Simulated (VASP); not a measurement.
# Hf (P6_3/mmc) in VASP: further runs

The runs below take Hf through single point, relaxation of cell and atoms, with PBEsol.

All numbers are computed with VASP 6.6.1; they aren't measurements. Logs are shortened: lines on timing, memory, paths and dates and some standing lists are left out, and cuts for length are marked.

## 1. The cell of the first run

It takes space group P6_3/mmc (No. 194, hexagonal). Conventional cell: a = 3.160 Å, b = 3.160 Å, c = 4.996 Å, α = 90.00°, β = 90.00°, γ = 120.00°. Within 4.1 Å of Hf (site symmetry -6m2) lie 12 Hf at 3.09 to 3.16 Å.

## 2. Single point, PBEsol

INCAR

```
PREC = Accurate
ENCUT = 520
EDIFF = 1E-6
ISMEAR = 0
SIGMA = 0.1
LREAL = F
LASPH = T
NELM = 100
ALGO = Fast
ISIF = 2
LWAVE = F
LCHARG = F
GGA = PS
NBANDS = 17
```

KPOINTS

```
Automatic mesh
0
Gamma
  15 15 8
```

POSCAR

```
Hf
1.0
    3.1602335628      0.0000000000      0.0000000000
   -1.5801167814      2.7368425473      0.0000000000
    0.0000000000      0.0000000000      4.9962247069
Hf
2
Direct
    0.3333333333      0.6666666667      0.7500000000
    0.6666666667      0.3333333333      0.2500000000
```

Potentials or basis: VASP PAW PBE potentials, release 64 (Hf_pv).

Run with:

```
$ cat potpaw_PBE.64/Hf_pv/POTCAR > POTCAR
$ mpirun -np 1 vasp_std > vasp.out
```

OUTCAR:

```text
PREC = Accurate
   ENCUT = 520
   EDIFF = 1E-6
   ISMEAR = 0
   LREAL = F
   LASPH = T
   NELM = 100
   ISIF = 2
   GGA = PS

 ion  position               nearest neighbor table
   1  0.333  0.667  0.750-   2 3.09   2 3.09   2 3.09   2 3.09   2 3.09   2 3.09
   2  0.667  0.333  0.250-   1 3.09   1 3.09   1 3.09   1 3.09   1 3.09   1 3.09

  LATTYP: Found a hexagonal cell.
 ALAT       =     3.1602335628
 C/A-ratio  =     1.5809669151

  Lattice vectors:

 A1 = (   3.1602335628,   0.0000000000,   0.0000000000)
 A2 = (  -1.5801167814,   2.7368425473,   0.0000000000)
 A3 = (   0.0000000000,   0.0000000000,   4.9962247069)

Analysis of symmetry for initial positions (statically):
=====================================================================
 Subroutine PRICEL returns:
 Original cell was already a primitive cell.

 Routine SETGRP: Setting up the symmetry group for a
 hexagonal supercell.

 Subroutine GETGRP returns: Found 24 space group operations
 (whereof 12 operations were pure point group operations)
 out of a pool of 24 trial point group operations.

The static configuration has the point symmetry D_3d.
 The point group associated with its full space group is D_6h.

Analysis of symmetry for dynamics (positions and initial velocities):
=====================================================================
 Subroutine PRICEL returns:
 Original cell was already a primitive cell.

 Routine SETGRP: Setting up the symmetry group for a
 hexagonal supercell.

 Subroutine GETGRP returns: Found 24 space group operations
 (whereof 12 operations were pure point group operations)
 out of a pool of 24 trial point group operations.

The dynamic configuration has the point symmetry D_3d.
 The point group associated with its full space group is D_6h.

 Subroutine INISYM returns: Found 24 space group operations
 (whereof 12 operations are pure point group operations),
 and found     1 'primitive' translations

----------------------------------------------------------------------------------------

                                     Primitive cell

  volume of cell :      43.2127

  direct lattice vectors                    reciprocal lattice vectors
     3.160233563  0.000000000  0.000000000     0.316432308  0.182692278  0.000000000
    -1.580116781  2.736842547  0.000000000     0.000000000  0.365384556  0.000000000
     0.000000000  0.000000000  4.996224707     0.000000000  0.000000000  0.200151126

  length of vectors
     3.160233563  3.160233563  4.996224707     0.365384556  0.365384556  0.200151126

  position of ions in fractional coordinates (direct lattice)
     0.333333333  0.666666667  0.750000000
     0.666666667  0.333333333  0.250000000

  ion indices of the primitive-cell ions
   primitive index   ion index
                 1           1
                 2           2

----------------------------------------------------------------------------------------

 KPOINTS: Automatic mesh

Automatic generation of k-mesh.
 Grid dimensions read from file:
 generate k-points for:   15   15    8

 Generating k-lattice:

  Cartesian coordinates                     Fractional coordinates (reciprocal lattice)
     0.021095487  0.012179485  0.000000000     0.066666667  0.000000000  0.000000000
     0.000000000  0.024358970  0.000000000     0.000000000  0.066666667  0.000000000
     0.000000000  0.000000000  0.025018891     0.000000000  0.000000000  0.125000000

  Length of vectors
     0.024358970  0.024358970  0.025018891

  Shift w.r.t. Gamma in fractional coordinates (k-lattice)
     0.000000000  0.000000000  0.000000000

 Subroutine IBZKPT returns following result:
 ===========================================

 Found    135 irreducible k-points:

 Following reciprocal coordinates:
            Coordinates               Weight
  0.000000  0.000000  0.000000      1.000000
  0.066667  0.000000  0.000000      6.000000
  0.133333 -0.000000  0.000000      6.000000
  0.200000  0.000000  0.000000      6.000000
  0.266667 -0.000000  0.000000      6.000000
  0.333333 -0.000000  0.000000      6.000000
[... 16 lines left out ...]
  0.333333  0.200000  0.000000     12.000000
  0.400000  0.200000  0.000000      6.000000
 [... further k-points ...]
   k-points           NKPTS =    135   k-points in BZ     NKDIM =    135   number of bands    NBANDS=     17
   number of dos      NEDOS =    301   number of ions     NIONS =      2
   total plane-waves  NPLWV =  23040
   dimension x,y,z NGX =    24 NGY =   24 NGZ =   40
   dimension x,y,z NGXF=    48 NGYF=   48 NGZF=   80
   ions per type =               2
   NGX,Y,Z   is equivalent  to a cutoff of  12.63, 12.63, 13.31 a.u.
   NGXF,Y,Z  is equivalent  to a cutoff of  25.25, 25.25, 26.62 a.u.
 SYSTEM =  unknown system
   PREC   = accura    normal or accurate (medium, high low for compatibility)
   ISTART =      0    job   : 0-new  1-cont  2-samecut
   ICHARG =      2    charge: 1-file 2-atom 10-const
   ISPIN  =      1    spin polarized calculation?
   LNONCOLLINEAR =      F non collinear calculations
   LSORBIT =      F    spin-orbit coupling
   LASPH  =      T    aspherical Exc in radial PAW
   ENCUT  =  520.0 eV  38.22 Ry    6.18 a.u.   5.88  5.88  9.29*2*pi/ulx,y,z
   NELM   =    100;   NELMIN=  2; NELMDL= -5     # of ELM steps
   EDIFF  = 0.1E-05   stopping-criterion for ELM
   LREAL  =      F    real-space projection
   EDIFFG = 0.1E-04   stopping-criterion for IOM
   NSW    =      0    number of steps for IOM
   IBRION =     -1    ionic relax: 0-MD 1-quasi-New 2-CG
   NFREE  =      0    steps in history (QN), initial steepest desc. (CG)
   ISIF   =      2    stress and relaxation
   ISYM   =      2    0-nonsym 1-usesym 2-fastsym
   POTIM  = 0.5000    time-step for ionic-motion
   TEBEG  =    0.0;   TEEND  =   0.0 temperature during run
   PSTRESS=    0.0 pullay stress
   NELECT =      20.0000    total number of electrons
   NUPDOWN=      -1.0000    fix difference up-down
   EMIN   =  10.00;   EMAX   =-10.00  energy-range for DOS
   EFERMI =   0.00;   METHOD = LEGACY
   ISMEAR =     0;   SIGMA  =   0.10  broadening in eV -4-tet -1-fermi 0-gaus
   EFERMI_NEDOS =   21; number of points for ismear=-14 and -15
   IALGO  =     68    algorithm
   IMIX   =      4    mixing-type and parameters
     AMIX     =   0.40;   BMIX     =  1.00
     AMIX_MAG =   1.60;   BMIX_MAG =  1.00
  volume/ion in A,a.u.               =      21.61       145.81
  Fermi-wavevector in a.u.,A,eV,Ry     =   1.266333  2.393022 21.818285  1.603599
  Thomas-Fermi vector in A             =   2.399539
   LORBIT       =      0    0 simple, 1 ext, 2 COOP (PROOUT), +10 PAW based schemes
   GGA     = PS    functional components
   LHFCALC =     F    Hartree Fock is set to
   AEXX    =    0.0000 exact exchange contribution
   IVDW    =     0    specifies the selected vdW correction
   LEPSILON=     F    determine dielectric tensor
   LRPA    =     F    only Hartree local field effects (RPA)
 non-spin polarized calculation
 RMM-DIIS sequential band-by-band and
 Gauss-broadening in eV      SIGMA  =   0.10
  energy-cutoff  :      520.00
  volume of cell :       43.21
 maximum number of plane-waves:      1194
 NGX is ok and might be reduce to    24

 number of electron      19.9999996 magnetization

 Free energy of the ion-electron system (eV)
  ---------------------------------------------------
  ext. energy  EPLUGINS =         0.00000000
  ---------------------------------------------------
  free energy    TOTEN  =       -21.01007437 eV

  energy without entropy =      -21.00263125  energy(sigma->0) =      -21.00635281

 E-fermi :   5.0072     XC(G=0): -11.5514

 val. band max:        4.9871691861   @ k =   0.0667   0.0667   0.1250
 cond. band min:       5.0201873487   @ k =   0.0667   0.0000   0.5000
 fundamental gap:      0.0330181626
 Fermi energy:         5.0072035970

 k-point     1 :       0.0000    0.0000    0.0000
  band No.  band energies     occupation
      1     -26.0111      2.00000
      2     -25.1688      2.00000
      3     -25.1688      2.00000
      4     -25.0288      2.00000
      5     -25.0245      2.00000
      6     -25.0245      2.00000
[... 9 lines left out ...]
     16       7.6851      0.00000
     17      10.5144      0.00000

 k-point     2 :       0.0667    0.0000    0.0000
  band No.  band energies     occupation
      1     -25.9981      2.00000
      2     -25.1968      2.00000
      3     -25.1782      2.00000
      4     -25.0542      2.00000
      5     -25.0348      2.00000
      6     -25.0282      2.00000
[... 9 lines left out ...]
     16       7.5482      0.00000
     17      10.7123      0.00000

 k-point     3 :       0.1333   -0.0000    0.0000
  band No.  band energies     occupation
      1     -25.9601      2.00000
      2     -25.2761      2.00000
      3     -25.2043      2.00000
      4     -25.1367      2.00000
      5     -25.0528      2.00000
      6     -25.0390      2.00000
[... 9 lines left out ...]
     16       7.5337      0.00000
     17      10.8918      0.00000

 k-point     4 :       0.2000    0.0000    0.0000
  band No.  band energies     occupation
      1     -25.9004      2.00000
      2     -25.3929      2.00000
      3     -25.2541      2.00000
      4     -25.2413      2.00000
      5     -25.0830      2.00000
      6     -25.0562      2.00000
[... 9 lines left out ...]
     16       8.1307      0.00000
     17      11.1791      0.00000
[... 343 lines left out ...]
      1     -25.6705      2.00000
      2     -25.6384      2.00000
      3     -25.5919      2.00000
      4     -25.3872      2.00000
      5     -25.2461      2.00000
      6     -25.2301      2.00000
[... 9 lines left out ...]
     16      11.1916      0.00000
     17      11.5563      0.00000

 k-point    23 :       0.3333    0.2000    0.0000
  band No.  band energies     occupation
      1     -25.7283      2.00000
      2     -25.5928      2.00000
      3     -25.5653      2.00000
      4     -25.4504      2.00000
      5     -25.3026      2.00000
      6     -25.2602      2.00000
[... 9 lines left out ...]
     16      11.1740      0.00000
     17      12.3142      0.00000

 k-point    24 :       0.4000    0.2000    0.0000
  band No.  band energies     occupation
      1     -25.7484      2.00000
      2     -25.5853      2.00000
      3     -25.5297      2.00000
      4     -25.4810      2.00000
      5     -25.3323      2.00000
      6     -25.2705      2.00000
[... 9 lines left out ...]
     16      11.1674      0.00000
     17      11.6903      0.00000

 [... further k-points ...]

------------------------ aborting loop because EDIFF is reached ----------------------------------------

  FORCE on cell =-STRESS in cart. coord.  units (eV):
  Direction    XX          YY          ZZ          XY          YZ          ZX
  --------------------------------------------------------------------------------------
  -------------------------------------------------------------------------------------
  Total       -0.0863355     -0.0863355     -0.1215884      0.0000000     -0.0000000      0.0000000
  in kB       -3.2010235     -3.2010235     -4.5080832      0.0000000     -0.0000000      0.0000000
  external PRESSURE =      -3.6367101 kB  Pullay stress =       0.0000000 kB

 VOLUME and BASIS-vectors are now :
 -----------------------------------------------------------------------------
  energy-cutoff  :      520.00
  volume of cell :       43.21
      direct lattice vectors                 reciprocal lattice vectors
     3.160233563  0.000000000  0.000000000     0.316432308  0.182692278  0.000000000
    -1.580116781  2.736842547  0.000000000     0.000000000  0.365384556  0.000000000
     0.000000000  0.000000000  4.996224707     0.000000000  0.000000000  0.200151126

 POSITION                                       TOTAL-FORCE (eV/Angst)
 -----------------------------------------------------------------------------------
     -0.00000      1.82456      3.74717         0.000000     -0.000000      0.000000
      1.58012      0.91228      1.24906        -0.000000      0.000000      0.000000
 -----------------------------------------------------------------------------------
    total drift:                               -0.000000      0.000000     -0.000000

  FREE ENERGIE OF THE ION-ELECTRON SYSTEM (eV)
  ---------------------------------------------------
  free  energy   TOTEN  =       -21.0100743724 eV

  energy  without entropy=      -21.0026312514  energy(sigma->0) =      -21.00635281
```

Run time: 31 s. Hardware: 1 thread of Intel Xeon 6975P-C (Granite Rapids), shared host; peak memory 0.21 GiB.

What came out:

| Quantity | Value |
| --- | --- |
| Free energy | -21.0101 eV |
| Pressure | -0.4 GPa |
| Band gap on the k mesh | zero (bands 10 and 11 overlap by 1.61 eV) |

Levels at points of the mesh, in eV from the Fermi level:
| k point | band 6 | band 7 | band 8 | band 9 | band 10 | band 11 | band 12 | band 13 | band 14 | band 15 |
| --- | --- | --- | --- | --- | --- | --- | --- | --- | --- | --- |
| (0.00, 0.00, 0.00) | -30.03 | -7.51 | -3.83 | 0.80 | 1.17 | 1.17 | 1.47 | 2.03 | 2.03 | 2.68 |
| (0.00, 0.00, 0.50) | -30.10 | -5.46 | -5.46 | 0.13 | 0.13 | 1.05 | 1.05 | 1.05 | 1.05 | 4.96 |

Caveat: the PAW data sets were made with another functional, which shifts forces and pressure a little; spin-orbit coupling is left out, which moves the levels of the heavy elements.

## 3. Single point, PBEsol

INCAR

```
SYSTEM = Hf
PREC = Accurate ; ENCUT = 520
EDIFF = 1E-7 ; ISMEAR = 0
SIGMA = 0.1 ; LREAL = .FALSE.
LASPH = .TRUE. ; NELM = 80
ALGO = Fast ; ISIF = 2
LWAVE = .FALSE. ; LCHARG = .TRUE.
GGA = PS ; LELF = .TRUE.
LVHAR = .TRUE. ; NBANDS = 17
ISYM = 0
```

KPOINTS

```
Automatic mesh
0
G
  11 7 13
  0 0 0
```

POSCAR

```
Hf
1.0
    3.1602335628      0.0000000000      0.0000000000
    0.0000000000      4.9962247069      0.0000000000
    1.5801167814      0.0000000000      2.7368425473
Hf
2
Direct
    0.3333333333      0.2500000000      0.3333333333
    0.6666666667      0.7500000000      0.6666666667
```

Potentials or basis: VASP PAW PBE potentials, release 64 (Hf_pv).

Run with:

```
$ cat potpaw_PBE.64/Hf_pv/POTCAR > POTCAR
$ mpirun -np 1 vasp_std > vasp.out
```

Run time: 2.5 min. Hardware: 1 thread of Intel Xeon 6975P-C (Granite Rapids), shared host; peak memory 0.4 GiB.

It converged, with:

* Free energy: -21.0093 eV
* Pressure: -0.3 GPa
* Largest force: 0.008 eV/Å
* Band gap on the k mesh: zero (bands 10 and 11 overlap by 1.55 eV)

Forces in eV/Å, atoms in the order of the input:
```
Hf   0.005  0.000  0.007
Hf  -0.005  0.000 -0.007
```

Stress tensor (GPa, compression positive):
```
-0.24  0.00  0.01
 0.00 -0.39  0.00
 0.01  0.00 -0.41
```

Levels at points of the mesh, in eV from the Fermi level:
| k point | band 7 | band 8 | band 9 | band 10 | band 11 | band 12 | band 13 | band 14 |
| --- | --- | --- | --- | --- | --- | --- | --- | --- |
| (0.00, 0.00, 0.00) | -7.51 | -3.83 | 0.80 | 1.16 | 1.16 | 1.46 | 2.02 | 2.02 |

Caveat: the PAW data sets were made with another functional, which shifts forces and pressure a little; spin-orbit coupling is left out, which moves the levels of the heavy elements.

## 4. Relaxation of cell and atoms, PBEsol

This run uses another cell than the first one, of 22.45 Å³/atom.

INCAR

```
SYSTEM = Hf
  PREC = Accurate
  ENCUT = 600
  EDIFF = 1E-6
  ISMEAR = 0
  SIGMA = 0.1
  LREAL = .FALSE.
  LASPH = .TRUE.
  NELM = 100
  ALGO = Fast
  ISIF = 3
  LWAVE = .FALSE.
  LCHARG = .FALSE.
  GGA = PS
  IBRION = 2
  NSW = 100
  EDIFFG = -0.005
```

KPOINTS

```
Automatic mesh
0
G
  15 15 8
  0 0 0
```

POSCAR

```
Hf
1.0
    3.2000007099      0.0000000000      0.0000000000
   -1.6000003549      2.7712819069      0.0000000000
    0.0000000000      0.0000000000      5.0624011231
Hf
2
Direct
    0.3333333333      0.6666666667      0.7500000000
    0.6666666667      0.3333333333      0.2500000000
```

Run with:

```
$ cat potpaw_PBE.64/Hf_pv/POTCAR > POTCAR
$ mpirun -np 1 vasp_std > vasp.out
```

Wall time 3 min (1 thread of Intel Xeon 6975P-C (Granite Rapids), shared host); peak memory 0.26 GiB.

It converged, with:

| Item | Value |
| --- | --- |
| Free energy | -21.0109 eV |
| Relaxed volume | 21.54 Å³/atom |
| Relaxed cell | a = 3.158 Å, b = 3.158 Å, c = 4.988 Å, α = 90.00°, β = 90.00°, γ = 120.00° |
| Space group after relaxing (to 0.1 Å) | P6_3/mmc (No. 194) |
| Energy gained by relaxing | 13.0 meV/atom |
| Ionic steps | 10 |
| Pressure after relaxing | 0.0 GPa |
| Band gap on the k mesh | zero (bands 10 and 11 overlap by 1.61 eV) |

Step by step:
```tsv
step	energy change (eV)	largest force (eV/Å)	pressure (GPa)	volume (Å³)
1	0.0000	0.0000	-4.42	44.89
2	0.0132	0.0000	6.26	40.99
3	-0.0259	0.0000	-0.05	43.09
4	-0.0259	0.0000	0.04	43.05
5	-0.0260	0.0000	-0.01	43.09
6	-0.0259	0.0000	-0.04	43.09
7	-0.0260	0.0000	-0.07	43.09
8	-0.0260	0.0000	-0.05	43.09
9	-0.0259	0.0000	0.05	43.05
10	-0.0260	0.0000	0.01	43.08
```

Final structure:
```cif
data_structure
_symmetry_space_group_name_H-M 'P 1'
_symmetry_Int_Tables_number 1
_cell_length_a 3.1578
_cell_length_b 3.1578
_cell_length_c 4.9884
_cell_angle_alpha 90.000
_cell_angle_beta 90.000
_cell_angle_gamma 120.000
_cell_volume 43.08
loop_
_atom_site_label
_atom_site_type_symbol
_atom_site_fract_x
_atom_site_fract_y
_atom_site_fract_z
_atom_site_occupancy
Hf1 Hf 0.33333 0.66667 0.75000 1
Hf2 Hf 0.66667 0.33333 0.25000 1
```

Levels at points of the mesh, in eV from the Fermi level:
| k point | band 6 | band 7 | band 8 | band 9 | band 10 | band 11 | band 12 | band 13 | band 14 |
| --- | --- | --- | --- | --- | --- | --- | --- | --- | --- |
| (0.00, 0.00, 0.00) | -30.02 | -7.52 | -3.84 | 0.82 | 1.17 | 1.17 | 1.48 | 2.03 | 2.03 |
| (0.00, 0.00, 0.50) | -30.09 | -5.47 | -5.47 | 0.14 | 0.14 | 1.05 | 1.05 | 1.05 | 1.05 |

Caveat: the PAW data sets were made with another functional, which shifts forces and pressure a little; spin-orbit coupling is left out, which moves the levels of the heavy elements.

## 5. The runs side by side

| task | cell | k mesh | cutoff (eV) | gap on the mesh (eV) | pressure (GPa) |
| --- | --- | --- | --- | --- | --- |
| single point | a = 3.160, b = 3.160, c = 4.996 Å, angles 90.0, 90.0, 120.0°, 2 atoms, atomic positions A | 15 × 15 × 8 | 520 | none | -0.4 |
| single point | a = 3.160, b = 4.996 Å, angles 90.0, 60.0, 90.0°, 2 atoms, atomic positions B | 11 × 7 × 13 | 520 | none | -0.3 |
| relaxation of cell and atoms | relaxed from a = 3.200, b = 3.200, c = 5.062 Å, angles 90.0, 90.0, 120.0°, 2 atoms, atomic positions A | 15 × 15 × 8 | 600 | none | 0.0 |

Alike in all rows: level PBEsol; potentials or basis VASP PAW PBE potentials, release 64 (Hf_pv); no spin polarisation; smearing gaussian 0.1 eV.

Caveats: the PAW data sets were made with another functional, which shifts forces and pressure a little; spin-orbit coupling is left out, which moves the levels of the heavy elements.

Absolute energies hang on the potentials; compare differences alone.

The gap in the log of VASP goes by the Fermi energy; the results here count the filled bands.